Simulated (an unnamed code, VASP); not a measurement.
**ScAlSbP3: VASP beside the unnamed code**

```
CELL_PARAMETERS angstrom
4.22392 0.00000 0.00000
0.00000 4.22392 0.00000
0.00000 0.00000 8.13486
ATOMIC_POSITIONS crystal
Sc 0.00000 0.00000 0.00000
Al 0.50000 0.50000 0.50000
Sb 0.50000 0.50000 0.00000
P 0.00000 0.50000 0.50000
P 0.50000 0.00000 0.50000
P 0.00000 0.00000 0.50000
```

Alike in both runs: task relaxation of cell and atoms; functional PBE; k mesh 4 × 4 × 2; occupations gaussian, width 0.1 eV; no spin polarisation.

```csv
,VASP,unnamed code
version,VASP 6.6.1,unnamed code
potentials or method,"VASP PAW PBE potentials, release 64 (Sc_sv, Al, Sb, P)","scalar-relativistic, plane waves, PAW"
plane-wave cutoff (eV),600,420
valence electrons in the cell,34,44
```

```csv
,VASP,unnamed code,unnamed code less VASP
"gap on the k mesh at the Fermi level, each at its own relaxed structure (eV)",none,none,-
relaxed volume (Å³/atom),20.75,20.75,+0.004
relaxed length of the cell vector where the two differ most in proportion (Å),5.369,5.365,-0.0045
```

A gap of «none» marks a metal or a gap that the smearing closes. VASP's potentials hold 34 valence electrons a cell and the unnamed code's 44, so a difference there can come from the potentials and not from the codes.

The k mesh is coarse, so the values compare programs but aren't converged. Spin-orbit coupling is off throughout.

How long it took:

|  | VASP | unnamed code |
| --- | --- | --- |
| wall time | not given | 32 s |
| run on | 1 core | 1 thread |
| processor | Intel Xeon 6975P-C | Intel Xeon 6975P-C (Granite Rapids) |
| launch command | `mpirun -np 1 vasp_std > vasp.out` | `dft run input.yaml --threads 1 --pin off --max-ram 2560MiB --backend cpu --events-out ev --progress --plain --runs-dir out` |

Each run was timed once on a shared host, so it is rough. The unnamed code's time covers its whole relaxation, of 14 steps. The unnamed code was a development build. These times show the scale of the cost.
